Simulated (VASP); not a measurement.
Wanted: the native input for a VASP 6.6.1 run.

```yaml
Task: single point
Functional: PBE
Potentials_or_basis: VASP PAW PBE potentials, release 64 (Ag)
Cutoff: 520 eV
k_mesh: 8 × 8 × 8
Occupations: fermi-dirac, width 0.1 eV
Spin: non-collinear spin, zero start, spin-orbit coupling
Starting_moments: "[[0.0, 0.0, 0.0]] μB"
Dipole_correction: no
Further_INCAR_settings: ALGO = Fast; EDIFF = 1e-07; NBANDS = 22
```

The structure of Ag lies in POSCAR:

```
Ag
1.0
   -1.6103805100      1.6535326600      1.6181576800
    1.6593070500     -1.6605473000      1.6740988600
    1.6393304800      1.6894972700     -1.6251723200
Ag
1
Direct
    0.0000000000      0.0000000000      0.0000000000
```

One way to write it, as run:

INCAR

```
SYSTEM = Ag
PREC = Accurate
ENCUT = 520
EDIFF = 1E-7
ISMEAR = -1
SIGMA = 0.1
LREAL = .False.
LASPH = .True.
NELM = 150
ALGO = Fast
ISIF = 2
LWAVE = .False.
LCHARG = .False.
LNONCOLLINEAR = .True.
MAGMOM = 0 0 0
LORBIT = 11
LSORBIT = .True.
GGA_COMPAT = .False.
LORBMOM = .True.
LMAXMIX = 4
GGA = PE
NBANDS = 22
```

KPOINTS

```
Automatic mesh
0
Gamma
  8 8 8
  0 0 0
```

Potentials or basis: VASP PAW PBE potentials, release 64 (Ag).

Command:

```console
$ cat potpaw_PBE.64/Ag/POTCAR > POTCAR
$ mpirun -np 1 vasp_ncl > vasp.out
```

It gave:

```
Pressure                                              : -0.6 GPa
Net moment                                            : 0.00 μB per cell
Valence electrons inside the program's atomic spheres : Ag 9.82
```

Run time: 6.3 min on 1 thread of Intel Xeon 8259CL, with other jobs on the host, peak memory 0.3 GiB.
